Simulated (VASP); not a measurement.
Write the native input for VASP 6.6.1 that does the following.

| Property | Result |
| --- | --- |
| Task | single point |
| Functional | PBEsol |
| Dispersion | D3(BJ) |
| Potentials or basis | VASP PAW PBE potentials, release 64 (Sn_d, O) |
| Cutoff | 520 eV |
| k mesh | 12 × 12 × 10 |
| Occupations | gaussian, width 0.1 eV |
| Spin | no spin polarisation |
| Dipole correction | no |
| Further INCAR settings | ALGO = Normal; EDIFF = 1e-06; NBANDS = 28 |

The structure of SnO lies in POSCAR:

```
SnO
1.0
    3.6976967747      0.0000000000      0.0000000000
    0.0000000000      3.6976967747      0.0000000000
    0.0000000000      0.0000000000      4.3176413479
Sn O
2 2
Direct
    0.5000000000      0.0000000000      0.2691032098
    0.0000000000      0.5000000000      0.7308967902
    0.0000000000      0.0000000000      0.0000000000
    0.5000000000      0.5000000000      0.0000000000
```

The input as run:

INCAR

```
PREC = Accurate ; ENCUT = 520
EDIFF = 1E-6 ; ISMEAR = 0
SIGMA = 0.1 ; LREAL = False
LASPH = True ; NELM = 100
ALGO = Normal ; ISIF = 2
LWAVE = False ; LCHARG = False
GGA = PS ; IVDW = 12
NBANDS = 28
```

KPOINTS

```
regular mesh
0
Gamma
  12 12 10
```

Potentials or basis: VASP PAW PBE potentials, release 64 (Sn_d, O).

Command:

```console
$ cat potpaw_PBE.64/Sn_d/POTCAR potpaw_PBE.64/O/POTCAR > POTCAR
$ mpirun -np 1 vasp_std > vasp.out
```

It gave:

```json
{
 "Pressure": "6.4 GPa",
 "Largest force": "0.093 eV/Å",
 "Band gap on the k mesh": "zero (bands 20 and 21 overlap by 1.07 eV)",
 "Dispersion energy per atom": "-0.257 eV"
}
```

Caveat: the cell stands under pressure; the PAW data sets were made with another functional, which shifts forces and pressure a little; spin-orbit coupling is left out, which moves the levels of the heavy elements.

Wall time 76 s on 1 thread of Intel(R) Xeon(R) 6975P-C (Granite Rapids) (shared host), peak memory 0.34 GiB.
